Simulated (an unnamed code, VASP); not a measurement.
## TiI3 in VASP and in the unnamed code

The input INCAR:

```
PREC     = Accurate       # precision mode
ENCUT    = 520            # plane-wave cutoff, eV
EDIFF    = 1E-6           # SCF threshold, eV
ISMEAR   = 0              # smearing method
SIGMA    = 0.05           # smearing width, eV
LREAL    = False          # projectors in reciprocal space
LASPH    = True           # aspherical terms in the spheres
NELM     = 150            # most SCF steps
ALGO     = Normal         # electronic algorithm
ISIF     = 2              # what is computed and relaxed
LWAVE    = False          # write WAVECAR
LCHARG   = True           # write CHGCAR
ISPIN    = 2              # spin polarisation
MAGMOM   = 1 -1 0 0 0 0 0 0 # initial moments
LORBIT   = 11             # projections on sites
LMAXMIX  = 4              # l up to which the mixer works
LDAU     = True           # DFT+U
LDAUTYPE = 2            
LDAUL    = 2 -1           # shell
LDAUU    = 4 0            # U, eV
LDAUJ    = 0 0          
LDAUPRINT= 1            
GGA      = CA             # functional
LELF     = True           # ELF
LVHAR    = True         
NBANDS   = 47             # bands
```

KPOINTS

```
regular mesh
0
Gamma
  3 3 3
```

File POSCAR:

```
TiI3
1.0
    7.1416008900      0.0000000000      0.0000000000
   -3.5708004500      6.1848078000      0.0000000000
    0.0000000000      0.0000000000      6.5101996400
Ti I
2 6
Direct
    0.0000000000      0.0000000000      0.0000000000
    0.0000000000      0.0000000000      0.5000000000
    0.3170500000      0.0000000000      0.2500000000
    0.3170500000      0.3170500000      0.7500000000
    0.0000000000      0.3170500000      0.2500000000
    0.6829500000      0.0000000000      0.7500000000
    0.6829500000      0.6829500000      0.2500000000
    0.0000000000      0.6829500000      0.7500000000
```

Input for the unnamed code:

```yaml
crystal:
  lattice:
    - [7.14160089, 0.0, 0.0]
    - [-3.57080045, 6.1848078, 0.0]
    - [0.0, 0.0, 6.51019964]
  atoms:
    - { symbol: Ti, position: [0.0, 0.0, 0.0], spin: 1.0 }
    - { symbol: Ti, position: [0.0, 0.0, 0.5], spin: -1.0 }
    - { symbol: I, position: [0.31705, 0.0, 0.25] }
    - { symbol: I, position: [0.31705, 0.31705, 0.75] }
    - { symbol: I, position: [0.0, 0.31705, 0.25] }
    - { symbol: I, position: [0.68295, 0.0, 0.75] }
    - { symbol: I, position: [0.68295, 0.68295, 0.25] }
    - { symbol: I, position: [0.0, 0.68295, 0.75] }
basis:
  ecutwfc: 420
  ecutrho_ratio: 4
kpoints:
  mp_grid: { grid: [3, 3, 3] }
hamiltonian:
  xc: lda
  hubbard:
    sites: [{ site: 0, l: d, u_eff: 4.0 }, { site: 1, l: d, u_eff: 4.0 }]
scf:
  occupations: { method: gaussian, width: 0.05 }
  lower_state_search: "off"
  max_iter: 150
output:
  forces: true
  stress: true
  eigenvalues: true
  populations: true
  hubbard: { sites: [{ site: 0, l: d }, { site: 1, l: d }] }
magnetization:
  spin_polarized: true
```

Alike in both runs: task single point; functional LDA; k mesh 3 × 3 × 3; occupations gaussian, width 0.05 eV; collinear spin; Hubbard terms Ti d U = 4.0 eV.

|  | VASP | unnamed code |
| --- | --- | --- |
| version | VASP 6.6.1 | unnamed code |
| potentials or method | VASP PAW LDA potentials, release 64 (Ti_sv, I) | scalar-relativistic, plane waves, PAW |
| plane-wave cutoff (eV) | 520 | 420 |
| valence electrons in the cell | 66 | 126 |

VASP gave:

* gap on the k mesh at the Fermi level (eV): 1.62
* least direct gap on the mesh (eV): 1.62
* pressure (GPa): -0.4
* traceless stress, the component that is largest in VASP (GPa): 0.17
* rms of the force components (eV/Å): 0.024
* net moment per atom (μB): 0.00
* size of the moment on the site where the two differ most (μB): 0.84

Question: What did the unnamed code give for the same quantities?

Answer: gap on the k mesh at the Fermi level (eV): 1.75; least direct gap on the mesh (eV): 1.88; pressure (GPa): -0.1; traceless stress, the component that is largest in VASP (GPa): 0.65; rms of the force components (eV/Å): 0.021; net moment per atom (μB): 0.00; size of the moment on the site where the two differ most (μB): 0.90.

LDA's correlation is that of Perdew and Zunger in VASP and of Perdew and Wang (1992) in the unnamed code. Site moments also hang on the region over which each program counts them. The programs project onto different local orbitals, so the same U acts differently, and such runs can settle in different states. Atom by atom the forces differ by 0.003 eV/Å (rms over components). VASP's potentials hold 66 valence electrons a cell and the unnamed code's 126, so a difference there can come from the potentials and not from the codes.

Neither program's run includes spin-orbit coupling.

Cost of the runs:

- unnamed code: 5 s of wall time on 4 threads of an Intel Xeon Platinum 8581C (Emerald Rapids), started by `dft run input.yaml --threads 4 --pin off --max-ram 6144MiB --backend cpu --events-out ev --progress --plain --runs-dir out`.

Each time is that of a single run on a shared host, so it is rough. A time includes anything else that the run computed. The unnamed code was a development build.
